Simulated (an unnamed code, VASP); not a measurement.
**One calculation of Pt4C, two programs**

```
CELL_PARAMETERS angstrom
2.77040 0.00000 0.00000
0.00000 3.91794 0.00000
0.00000 0.00000 21.09697
ATOMIC_POSITIONS crystal
Pt 0.50000 0.50000 0.18960
Pt 0.00000 0.00000 0.25526
Pt 0.50000 0.50000 0.32563
Pt 0.00000 0.00000 0.38380
C 0.00000 0.33333 0.46912
```

Alike in both runs: task single point; functional PBEsol; k mesh 10 × 7 × 1; occupations gaussian, width 0.1 eV; collinear spin.

|  | VASP | unnamed code |
| --- | --- | --- |
| version | VASP 6.6.1 | unnamed code |
| potentials or method | VASP PAW PBE potentials, release 64 (Pt, C) | scalar-relativistic, plane waves, PAW |
| plane-wave cutoff (eV) | 520 | 420 |
| valence electrons in the cell | 44 | 76 |

```tsv
	VASP	unnamed code	unnamed code less VASP
gap on the k mesh at the Fermi level (eV)	none	none	-
rms of the force components (eV/Å)	1.531	1.538	+0.0075
net moment per atom (μB)	0.00	0.00	0.000
```

VASP's potentials were made for PBE, not for PBEsol, and the unnamed code warns of the same on its side. Atom by atom the forces differ by 0.011 eV/Å (rms over components). A gap of «none» marks a metal or a gap that the smearing closes. With one functional, cell and mesh, what is left measures potentials, basis and numerics. VASP's potentials hold 44 valence electrons a cell and the unnamed code's 76, so a difference there can come from the potentials and not from the codes. The unnamed code's warnings: seeded moment not kept.

Spin-orbit coupling is off throughout.

Time and hardware:

|  | VASP | unnamed code |
| --- | --- | --- |
| wall time | not given | 72 s |
| run on | 1 core | 1 thread |
| processor | virtual AMD Turin | Arm Neoverse V2 |
| launch command | `mpirun -np 1 vasp_std > vasp.out` | `dft run input.yaml --threads 1 --pin off --max-ram 3072MiB --backend cpu --events-out ev --progress --plain --runs-dir out` |

Each run was timed once on a host shared with other jobs, which can slow it. A time includes anything else that the run computed. The unnamed code was a development build.
